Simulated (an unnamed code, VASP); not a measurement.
**GaN in VASP and in the unnamed code**

```
Ga N
1.0
     3.17542    0.00000    0.00000
    -1.58771    2.75000    0.00000
     0.00000    0.00000   21.32000
Ga N
1 1
Direct
  0.33333 0.66667 0.64616
  0.00000 0.00000 0.64686
```

Alike in both runs: task single point; functional PBEsol; k mesh 12 × 12 × 1; occupations gaussian, width 0.04 eV; no spin polarisation.

|  | VASP | unnamed code |
| --- | --- | --- |
| version | VASP 6.6.1 | unnamed code |
| potentials or method | VASP PAW PBE potentials, release 64 (Ga_d, N), cutoff 520 eV | scalar-relativistic, plane waves, PAW |
| valence electrons in the cell | 18 | 18 |

```csv
,VASP,unnamed code,unnamed code less VASP
gap on the k mesh at the Fermi level (eV),2.38,2.37,-0.005
least direct gap on the mesh (eV),2.61,2.60,-0.013
rms of the force components (eV/Å),0.032,0.032,-0.0008
```

VASP's potentials were made for PBE, not for PBEsol, and the unnamed code warns of the same on its side. Atom by atom the forces differ by 0.001 eV/Å (rms over components).

Run times:

- unnamed code: 2.7 s of wall time on 2 threads of an Arm Neoverse V2, started by `dft run input.yaml --threads 2 --pin off --max-ram 5120MiB --backend cpu --events-out ev --progress --plain --runs-dir out`.

Each run was timed once on a shared host, so it is rough. A run may also have computed things that aren't shown. The unnamed code was a development build. These times show the scale of the cost.
